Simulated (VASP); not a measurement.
Ti2O3: single point with PBE

Crystal: Ti2O3.

```
Ti O
1.0
     4.70538    0.00000    0.00000
     0.00000    4.70538    0.00000
     0.00000    0.00000    4.70538
Ti O
4 6
Direct
  0.25000 0.25000 0.25000
  0.75000 0.75000 0.25000
  0.75000 0.25000 0.75000
  0.25000 0.75000 0.75000
  0.50000 0.00000 0.00000
  0.00000 0.50000 0.00000
  0.00000 0.00000 0.50000
  0.50000 0.50000 0.00000
  0.50000 0.00000 0.50000
  0.00000 0.50000 0.50000
```

```json
{"Program": "VASP 6.6.1", "Task": "single point", "Functional": "PBE", "Potentials or basis": "VASP PAW PBE potentials, release 64 (Ti_sv, O)", "Cutoff": "600 eV", "k mesh": "8 × 8 × 8", "Occupations": "fermi-dirac, width 0.0612256 eV", "Spin": "no spin polarisation"}
```

The pressure is 9.7 GPa. The band gap on the k mesh is zero (bands 42 and 43 overlap by 0.30 eV).

Levels at points of the mesh, in eV from the Fermi level:
```csv
k point,band 38,band 39,band 40,band 41,band 42,band 43,band 44,band 45,band 46,band 47
"(0.00, 0.00, 0.00)",-3.00,-2.17,-2.17,-2.17,-0.17,-0.17,-0.17,0.07,0.07,0.85
"(0.50, 0.00, 0.00)",-3.13,-2.34,-2.34,-1.29,-1.29,0.44,0.44,0.45,0.45,0.52
"(0.50, 0.50, 0.00)",-4.92,-3.01,-3.01,-0.54,-0.54,0.13,0.13,0.30,0.30,0.53
"(0.50, 0.50, 0.50)",-4.36,-4.36,-4.36,-1.23,0.11,0.11,0.11,0.38,0.38,0.46
```

Wall time 9.3 min on 1 thread of Oxide Virtual Turin-like Processor, on a shared host, peak memory 0.31 GiB.

Caveat: the cell stands under pressure; semilocal functionals often make such compounds metallic where correlation or magnetic order opens a gap, which also shifts bond lengths.
